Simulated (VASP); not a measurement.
A run of VASP 6.6.1:

File INCAR:

```
SYSTEM = WSe2
PREC = Accurate ; ENCUT = 400
EDIFF = 1E-6 ; ISMEAR = 0
SIGMA = 0.04 ; LREAL = .FALSE.
LASPH = .TRUE. ; NELM = 120
ALGO = Normal ; ISIF = 2
LWAVE = .FALSE. ; LCHARG = .FALSE.
LDIPOL = .TRUE. ; IDIPOL = 3
DIPOL = 0.5 0.5 0.384 ; GGA = PS
IVDW = 13 ; NBANDS = 20
GGA_COMPAT = .FALSE. ; NELMDL = -8
```

KPOINTS

```
regular mesh
0
G
  12 12 1
  0 0 0
```

POSCAR

```
WSe2
1.0
    3.2936230751      0.0000000000      0.0000000000
   -1.6468115375      2.8523612536      0.0000000000
    0.0000000000      0.0000000000     24.4200000000
Se W
2 1
Direct
    0.6666666667      0.3333333333      0.3163962708
    0.6666666667      0.3333333333      0.4524574170
    0.3333333333      0.6666666667      0.3844144584
```

Potentials or basis: VASP PAW PBE potentials, release 64 (Se, W_sv).

Command:

```sh
$ cat potpaw_PBE.64/Se/POTCAR potpaw_PBE.64/W_sv/POTCAR > POTCAR
$ mpirun -np 1 vasp_std > vasp.out
```

Hardware: 1 thread of Intel Xeon 8481C (shared host).

Problem. How long does it take, and how much memory?

Solution. It took 3.4 min on 1 thread of Intel Xeon 8481C, with other jobs on the host, peak memory 0.29 GiB. Counts: scf iterations 25, k points 19.
